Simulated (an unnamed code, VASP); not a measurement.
## One calculation of Ir, two programs

File INCAR:

```
SYSTEM = Ir
ALGO     = Normal         ! electronic algorithm
EDIFF    = 1E-7           ! SCF threshold, eV
ENCUT    = 520            ! plane-wave cutoff, eV
GGA      = CA             ! functional
ISIF     = 2              ! what is computed and relaxed
ISMEAR   = -1             ! smearing method
LASPH    = .TRUE.         ! aspherical terms in the spheres
LCHARG   = .FALSE.        ! write CHGCAR
LREAL    = .FALSE.        ! projectors in reciprocal space
LWAVE    = .FALSE.        ! write WAVECAR
NBANDS   = 16             ! bands
NELM     = 80             ! most SCF steps
PREC     = Accurate       ! precision mode
SIGMA    = 0.1            ! smearing width, eV
```

Contents of KPOINTS:

```
k-points
0
G
  11 11 11
  0 0 0
```

The input POSCAR:

```
Ir
1.0
    0.0000000000      2.7015490673      2.7015490673
    2.7015490673      0.0000000000      2.7015490673
    2.7015490673      2.7015490673      0.0000000000
Ir
2
Direct
    0.1250000000      0.1250000000      0.1250000000
    0.8750000000      0.8750000000      0.8750000000
```

Input for the unnamed code:

```yaml
crystal:
  lattice:
    - [0.0, 2.7015490673, 2.7015490673]
    - [2.7015490673, 0.0, 2.7015490673]
    - [2.7015490673, 2.7015490673, 0.0]
  atoms:
    - { symbol: Ir, position: [0.125, 0.125, 0.125] }
    - { symbol: Ir, position: [0.875, 0.875, 0.875] }
hamiltonian:
  xc: lda
  pseudopotentials:
    kind: paw
    paw:
      Ir: "pseudopotentials/Ir.paw"
basis:
  ecutwfc: 420
  fft_grid_basis: typed
kpoints:
  mp_grid: { grid: [11, 11, 11], shift: [0, 0, 0] }
magnetization:
  spin_polarized: false
scf:
  occupations: { method: fermi_dirac, width: 0.1 }
  lower_state_search: "off"
output:
  stress: true
  write_density: true
  write_potential: true
  elf: true
  volumetric_format: npy
```

Alike in both runs: task single point; functional LDA; k mesh 11 × 11 × 11; occupations fermi-dirac, width 0.1 eV; no spin polarisation.

|  | VASP | unnamed code |
| --- | --- | --- |
| version | VASP 6.6.1 | unnamed code |
| potentials or method | VASP PAW LDA potentials, release 64 (Ir), cutoff 520 eV | plane waves (420 eV) with PAW, scalar-relativistic |
| valence electrons in the cell | 18 | 34 |

```csv
,VASP,unnamed code,unnamed code less VASP
pressure (GPa),9.6,9.6,+0.02
```

LDA's correlation is that of Perdew and Zunger in VASP and of Perdew and Wang (1992) in the unnamed code. VASP's potentials hold 18 valence electrons a cell and the unnamed code's 34, so a difference there can come from the potentials and not from the codes.

Spin-orbit coupling is off throughout.
